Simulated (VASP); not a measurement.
# TiO2 (I4_1/amd) in VASP: a series of runs

Runs on TiO2. Level: PBE. Tasks: single point.

Everything below comes from runs of VASP 6.6.1. Logs are shortened: lines on timing, memory, paths and dates and some standing lists are left out, and cuts for length are marked.

## (1) The cell of the first run

The structure is tetragonal, space group I4_1/amd (No. 141). The conventional cell has a = 3.780 Å, b = 3.780 Å, c = 9.560 Å, α = 90.00°, β = 90.00°, γ = 90.00°. Ti (site symmetry -4m2) has 6 O at 1.93 to 1.99 Å within 2.6 Å. Within 2.6 Å of O (site symmetry 2mm) lie 3 Ti at 1.93 to 1.99 Å and 2 O at 2.47 Å.

## (2) Single point, PBE

The input, INCAR:

```
PREC = Accurate
ENCUT = 600
EDIFF = 1E-6
ISMEAR = 0
SIGMA = 0.02
LREAL = False
LASPH = True
NELM = 120
ALGO = Normal
ISIF = 2
LWAVE = False
LCHARG = False
GGA = PE
NBANDS = 33
GGA_COMPAT = False
```

The input, KPOINTS:

```
regular mesh
0
Gamma
  10 10 10
```

The input, POSCAR:

```
TiO2
1.0
   -1.8900000000      1.8900000000      4.7800000000
    1.8900000000     -1.8900000000      4.7800000000
    1.8900000000      1.8900000000     -4.7800000000
Ti O
2 4
Direct
    0.0000000000      0.0000000000      0.0000000000
    0.7500000000      0.2500000000      0.5000000000
    0.2080000000      0.2080000000      0.0000000000
    0.9580000000      0.4580000000      0.5000000000
    0.5420000000      0.0420000000      0.5000000000
    0.7920000000      0.7920000000      0.0000000000
```

Potentials or basis: VASP PAW PBE potentials, release 64 (Ti_sv, O).

On the command line:

```
> cat potpaw_PBE.64/Ti_sv/POTCAR potpaw_PBE.64/O/POTCAR > POTCAR
> mpirun -np 1 vasp_std > vasp.out
```

OUTCAR:

```text
PREC = Accurate
   ENCUT = 600
   EDIFF = 1E-6
   ISMEAR = 0
   LREAL = False
   LASPH = True
   NELM = 120
   ISIF = 2
   GGA = PE

 ion  position               nearest neighbor table
   1  0.000  0.000  0.000-   5 1.93   4 1.93   5 1.93   4 1.93   3 1.99   6 1.99
   2  0.750  0.250  0.500-   6 1.93   3 1.93   6 1.93   3 1.93   4 1.99   5 1.99
   3  0.208  0.208  0.000-   2 1.93   2 1.93   1 1.99
   4  0.958  0.458  0.500-   1 1.93   1 1.93   2 1.99
   5  0.542  0.042  0.500-   1 1.93   1 1.93   2 1.99
   6  0.792  0.792  0.000-   2 1.93   2 1.93   1 1.99

  LATTYP: Found a body centered tetragonal cell.
 ALAT       =     3.7800000000
 C/A-ratio  =     2.5291005291

  Lattice vectors:

 A1 = (  -1.8900000000,   1.8900000000,   4.7800000000)
 A2 = (   1.8900000000,  -1.8900000000,   4.7800000000)
 A3 = (   1.8900000000,   1.8900000000,  -4.7800000000)

Analysis of symmetry for initial positions (statically):
=====================================================================
 Subroutine PRICEL returns:
 Original cell was already a primitive cell.

 Routine SETGRP: Setting up the symmetry group for a
 body centered tetragonal supercell.

 Subroutine GETGRP returns: Found 16 space group operations
 (whereof  8 operations were pure point group operations)
 out of a pool of 16 trial point group operations.

The static configuration has the point symmetry D_2d.
 The point group associated with its full space group is D_4h.

Analysis of symmetry for dynamics (positions and initial velocities):
=====================================================================
 Subroutine PRICEL returns:
 Original cell was already a primitive cell.

 Routine SETGRP: Setting up the symmetry group for a
 body centered tetragonal supercell.

 Subroutine GETGRP returns: Found 16 space group operations
 (whereof  8 operations were pure point group operations)
 out of a pool of 16 trial point group operations.

The dynamic configuration has the point symmetry D_2d.
 The point group associated with its full space group is D_4h.

 Subroutine INISYM returns: Found 16 space group operations
 (whereof  8 operations are pure point group operations),
 and found     1 'primitive' translations

----------------------------------------------------------------------------------------

                                     Primitive cell

  volume of cell :      68.2986

  direct lattice vectors                    reciprocal lattice vectors
    -1.890000000  1.890000000  4.780000000     0.000000000  0.264550265  0.104602510
     1.890000000 -1.890000000  4.780000000     0.264550265  0.000000000  0.104602510
     1.890000000  1.890000000 -4.780000000     0.264550265  0.264550265  0.000000000

  length of vectors
     5.476550009  5.476550009  5.476550009     0.284479398  0.284479398  0.374130572

  position of ions in fractional coordinates (direct lattice)
     0.000000000  0.000000000  0.000000000
     0.750000000  0.250000000  0.500000000
     0.208000000  0.208000000  0.000000000
     0.958000000  0.458000000  0.500000000
     0.542000000  0.042000000  0.500000000
     0.792000000  0.792000000  0.000000000

  ion indices of the primitive-cell ions
   primitive index   ion index
                 1           1
                 2           2
                 3           3
                 4           4
                 5           5
                 6           6

----------------------------------------------------------------------------------------

 KPOINTS: regular mesh

Automatic generation of k-mesh.
 Grid dimensions read from file:
 generate k-points for:   10   10   10

 Generating k-lattice:

  Cartesian coordinates                     Fractional coordinates (reciprocal lattice)
     0.000000000  0.026455026  0.010460251     0.100000000  0.000000000 -0.000000000
     0.026455026  0.000000000  0.010460251     0.000000000  0.100000000 -0.000000000
     0.026455026  0.026455026  0.000000000     0.000000000  0.000000000  0.100000000

  Length of vectors
     0.028447940  0.028447940  0.037413057

  Shift w.r.t. Gamma in fractional coordinates (k-lattice)
     0.000000000  0.000000000  0.000000000

 Subroutine IBZKPT returns following result:
 ===========================================

 Found    102 irreducible k-points:

 Following reciprocal coordinates:
            Coordinates               Weight
  0.000000  0.000000  0.000000      1.000000
  0.100000  0.000000 -0.000000      8.000000
  0.200000  0.000000 -0.000000      8.000000
  0.300000 -0.000000  0.000000      8.000000
  0.400000  0.000000 -0.000000      8.000000
  0.500000  0.000000 -0.000000      4.000000
[... 16 lines left out ...]
  0.300000  0.300000  0.000000      8.000000
  0.400000  0.300000 -0.000000     16.000000
 [... further k-points ...]
   k-points           NKPTS =    102   k-points in BZ     NKDIM =    102   number of bands    NBANDS=     33
   number of dos      NEDOS =    301   number of ions     NIONS =      6
   total plane-waves  NPLWV = 110592
   dimension x,y,z NGX =    48 NGY =   48 NGZ =   48
   dimension x,y,z NGXF=    96 NGYF=   96 NGZF=   96
   ions per type =               2   4
   NGX,Y,Z   is equivalent  to a cutoff of  14.57, 14.57, 14.57 a.u.
   NGXF,Y,Z  is equivalent  to a cutoff of  29.14, 29.14, 29.14 a.u.
 SYSTEM =  unknown system
   PREC   = accura    normal or accurate (medium, high low for compatibility)
   ISTART =      0    job   : 0-new  1-cont  2-samecut
   ICHARG =      2    charge: 1-file 2-atom 10-const
   ISPIN  =      1    spin polarized calculation?
   LNONCOLLINEAR =      F non collinear calculations
   LSORBIT =      F    spin-orbit coupling
   LASPH  =      T    aspherical Exc in radial PAW
   ENCUT  =  600.0 eV  44.10 Ry    6.64 a.u.  10.94 10.94 10.94*2*pi/ulx,y,z
   NELM   =    120;   NELMIN=  2; NELMDL= -5     # of ELM steps
   EDIFF  = 0.1E-05   stopping-criterion for ELM
   LREAL  =      F    real-space projection
[... 7 lines left out ...]
   TEBEG  =    0.0;   TEEND  =   0.0 temperature during run
   PSTRESS=    0.0 pullay stress
   NELECT =      48.0000    total number of electrons
   NUPDOWN=      -1.0000    fix difference up-down
   EMIN   =  10.00;   EMAX   =-10.00  energy-range for DOS
   EFERMI =   0.00;   METHOD = LEGACY
   ISMEAR =     0;   SIGMA  =   0.02  broadening in eV -4-tet -1-fermi 0-gaus
   EFERMI_NEDOS =   21; number of points for ismear=-14 and -15
   IALGO  =     38    algorithm
   IMIX   =      4    mixing-type and parameters
     AMIX     =   0.40;   BMIX     =  1.00
     AMIX_MAG =   1.60;   BMIX_MAG =  1.00
  volume/ion in A,a.u.               =      11.38        76.82
  Fermi-wavevector in a.u.,A,eV,Ry     =   1.455520  2.750533 28.824453  2.118538
  Thomas-Fermi vector in A             =   2.572545
   LORBIT       =      0    0 simple, 1 ext, 2 COOP (PROOUT), +10 PAW based schemes
   GGA     = PE    functional components
   LHFCALC =     F    Hartree Fock is set to
   AEXX    =    0.0000 exact exchange contribution
   IVDW    =     0    specifies the selected vdW correction
   LEPSILON=     F    determine dielectric tensor
   LRPA    =     F    only Hartree local field effects (RPA)
 non-spin polarized calculation
 Gauss-broadening in eV      SIGMA  =   0.02
  energy-cutoff  :      600.00
  volume of cell :       68.30
 maximum number of plane-waves:      2304
 NGX is ok and might be reduce to    48
   NGX = 21   NGY = 21   NGZ = 21

 number of electron      47.9999997 magnetization

 Free energy of the ion-electron system (eV)
  ---------------------------------------------------
  ext. energy  EPLUGINS =         0.00000000
  ---------------------------------------------------
  free energy    TOTEN  =       -53.84184314 eV

  energy without entropy =      -53.84184314  energy(sigma->0) =      -53.84184314

 E-fermi :   3.5797     XC(G=0): -10.7236

 val. band max:        3.3757927094   @ k =  -0.4000   0.4000   0.0000
 cond. band min:       5.4904954911   @ k =   0.0000   0.0000   0.0000
 fundamental gap:      2.1147027817
 Fermi energy:         3.5796943167

 k-point     1 :       0.0000    0.0000    0.0000
  band No.  band energies     occupation
      1     -53.0226      2.00000
      2     -52.9639      2.00000
      3     -29.4829      2.00000
      4     -29.2469      2.00000
      5     -29.2469      2.00000
      6     -29.1774      2.00000
[... 25 lines left out ...]
     32       8.6361      0.00000
     33       8.6928      0.00000

 k-point     2 :       0.1000    0.0000   -0.0000
  band No.  band energies     occupation
      1     -53.0213      2.00000
      2     -52.9647      2.00000
      3     -29.4801      2.00000
      4     -29.2598      2.00000
      5     -29.2478      2.00000
      6     -29.1827      2.00000
[... 25 lines left out ...]
     32       8.7302      0.00000
     33       8.9856      0.00000

 k-point     3 :       0.2000    0.0000   -0.0000
  band No.  band energies     occupation
      1     -53.0177      2.00000
      2     -52.9672      2.00000
      3     -29.4731      2.00000
      4     -29.2923      2.00000
      5     -29.2501      2.00000
      6     -29.1955      2.00000
[... 25 lines left out ...]
     32       9.0741      0.00000
     33       9.4267      0.00000

 k-point     4 :       0.3000   -0.0000    0.0000
  band No.  band energies     occupation
      1     -53.0127      2.00000
      2     -52.9708      2.00000
      3     -29.4646      2.00000
      4     -29.3315      2.00000
      5     -29.2525      2.00000
      6     -29.2076      2.00000
[... 673 lines left out ...]
     32       9.8311      0.00000
     33      10.0769      0.00000

 k-point    23 :       0.3000    0.3000    0.0000
  band No.  band energies     occupation
      1     -53.0004      2.00000
      2     -52.9801      2.00000
      3     -29.4386      2.00000
      4     -29.3823      2.00000
      5     -29.2923      2.00000
      6     -29.2465      2.00000
[... 25 lines left out ...]
     32       9.8450      0.00000
     33      10.6667      0.00000

 k-point    24 :       0.4000    0.3000   -0.0000
  band No.  band energies     occupation
      1     -52.9967      2.00000
      2     -52.9827      2.00000
      3     -29.4418      2.00000
      4     -29.4036      2.00000
      5     -29.2942      2.00000
      6     -29.2625      2.00000
[... 25 lines left out ...]
     32       9.8524      0.00000
     33      10.7421      0.00000

 [... further k-points ...]

------------------------ aborting loop because EDIFF is reached ----------------------------------------

  FORCE on cell =-STRESS in cart. coord.  units (eV):
  Direction    XX          YY          ZZ          XY          YZ          ZX
  --------------------------------------------------------------------------------------
  -------------------------------------------------------------------------------------
  Total        2.1671449      2.1671449      2.1810340      0.0000000     -0.0000000      0.0000000
  in kB       50.8378348     50.8378348     51.1636499      0.0000000     -0.0000000      0.0000000
  external PRESSURE =      50.9464399 kB  Pullay stress =       0.0000000 kB

 VOLUME and BASIS-vectors are now :
 -----------------------------------------------------------------------------
  energy-cutoff  :      600.00
  volume of cell :       68.30
      direct lattice vectors                 reciprocal lattice vectors
    -1.890000000  1.890000000  4.780000000     0.000000000  0.264550265  0.104602510
     1.890000000 -1.890000000  4.780000000     0.264550265  0.000000000  0.104602510
     1.890000000  1.890000000 -4.780000000     0.264550265  0.264550265  0.000000000

 POSITION                                       TOTAL-FORCE (eV/Angst)
 -----------------------------------------------------------------------------------
      0.00000      0.00000      0.00000         0.000000      0.000000     -0.000000
     -0.00000      1.89000      2.39000         0.000000      0.000000      0.000000
      0.00000      0.00000      1.98848         0.000000      0.000000      0.046272
      0.00000      1.89000      4.37848         0.000000      0.000000      0.046272
      0.00000      1.89000      0.40152        -0.000000     -0.000000     -0.046272
      0.00000      0.00000      7.57152        -0.000000     -0.000000     -0.046272
 -----------------------------------------------------------------------------------
    total drift:                                0.000000     -0.000000     -0.000000

  FREE ENERGIE OF THE ION-ELECTRON SYSTEM (eV)
  ---------------------------------------------------
  free  energy   TOTEN  =       -53.8418431413 eV

  energy  without entropy=      -53.8418431413  energy(sigma->0) =      -53.84184314
```

It took 17 min on 1 thread of Oxide Virtual Turin-like, shared host; peak memory 0.43 GiB.

What came out:

```yaml
Free_energy: -53.8418 eV
Pressure: 5.1 GPa
Largest_force: 0.046 eV/Å
Band_gap_on_the_k_mesh: 2.11 eV (least direct gap 2.45 eV)
```

Forces on the atoms (eV/Å):
```
Ti   0.000  0.000  0.000
Ti   0.000  0.000  0.000
O    0.000  0.000  0.046
O    0.000  0.000  0.046
O    0.000  0.000 -0.046
O    0.000  0.000 -0.046
```

Caveat: the cell stands under pressure. A k mesh can miss the band edges.

## (3) Single point, PBE

The input, INCAR:

```
SYSTEM = TiO2
  PREC = Accurate
  ENCUT = 600
  EDIFF = 1E-6
  ISMEAR = 0
  SIGMA = 0.02
  LREAL = .False.
  LASPH = .True.
  NELM = 120
  ALGO = Normal
  ISIF = 2
  LWAVE = .False.
  LCHARG = .False.
  GGA = PE
  NBANDS = 33
  GGA_COMPAT = .False.
```

The input, KPOINTS:

```
regular mesh
0
Gamma
  10 10 10
  0 0 0
```

POSCAR is that of step 2.

Potentials or basis: VASP PAW PBE potentials, release 64 (Ti_sv, O).

On the command line:

```
> cat potpaw_PBE.64/Ti_sv/POTCAR potpaw_PBE.64/O/POTCAR > POTCAR
> mpirun -np 1 vasp_std > vasp.out
```

Wall time 18 min (1 thread of Oxide Virtual Turin-like, shared host); peak memory 0.43 GiB.

The run converged. Its results:

```
Free energy            : -53.8418 eV
Pressure               : 5.1 GPa
Largest force          : 0.046 eV/Å
Band gap on the k mesh : 2.11 eV (least direct gap 2.45 eV)
```

Forces in eV/Å, atoms in the order of the input:
```
Ti   0.000  0.000  0.000
Ti   0.000  0.000  0.000
O    0.000  0.000  0.046
O    0.000  0.000  0.046
O    0.000  0.000 -0.046
O    0.000  0.000 -0.046
```

Levels at points of the mesh, in eV from the valence-band top:
```csv
k point,band 22,band 23,band 24,band 25,band 26,band 27
"(0.00, 0.00, 0.00)",-0.78,-0.46,-0.46,2.11,2.84,3.99
"(0.50, 0.00, 0.00)",-0.94,-0.85,-0.64,3.24,3.55,3.55
"(0.50, 0.50, 0.00)",-2.06,-0.03,-0.03,3.32,3.32,3.80
"(0.50, 0.50, 0.50)",-1.26,-0.12,-0.12,2.46,2.46,3.76
```

Caveat: the cell stands under pressure. A k mesh can miss the band edges.
